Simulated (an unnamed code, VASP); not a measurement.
# One calculation of MgSe, two programs

```xyz
2
Lattice="0.0000 2.9388 3.0101 2.9388 0.0000 3.0101 2.9388 2.9388 0.0000" Properties=species:S:1:pos:R:3 pbc="T T T"
Mg    0.0000    0.0000    0.0000
Se    1.4694    1.4694    1.5050
```

Change from the starting cell: strained cell.

Alike in both runs: functional PBEsol; k mesh 6 × 6 × 6; occupations gaussian, width 0.02 eV; no spin polarisation.

The unnamed code relaxed the structure, and its values are those at the end. VASP's run is a single point on that final structure, the one shown.

|  | VASP | unnamed code |
| --- | --- | --- |
| version | VASP 6.6.1 | unnamed code |
| potentials or method | VASP PAW PBE potentials, release 64 (Mg, Se) | scalar-relativistic, plane waves, PAW |
| plane-wave cutoff (eV) | 600 | 420 |
| valence electrons in the cell | 8 | 26 |

|  | VASP | unnamed code | unnamed code less VASP |
| --- | --- | --- | --- |
| gap on the k mesh at the Fermi level (eV) | 2.52 | 2.52 | -0.003 |
| least direct gap on the mesh (eV) | 2.52 | 2.52 | -0.003 |
| pressure (GPa) | 0.3 | 0.3 | -0.01 |

VASP's potentials were made for PBE, not for PBEsol, and the unnamed code warns of the same on its side. VASP's potentials hold 8 valence electrons a cell and the unnamed code's 26, so a difference there can come from the potentials and not from the codes. The unnamed code's warnings: stress scf threshold loose.

How long it took:

- unnamed code: 2.3 s of wall time on 3 threads of an Intel Xeon at 2.6 GHz (Ice Lake), started by `dft run input.yaml --threads 3 --pin off --max-ram 6144MiB --backend cpu --events-out ev --progress --plain --runs-dir out`.

Each time is that of a single run on a shared host, so it is rough. The unnamed code's time covers its whole relaxation. The unnamed code was a development build. These times show the scale of the cost.
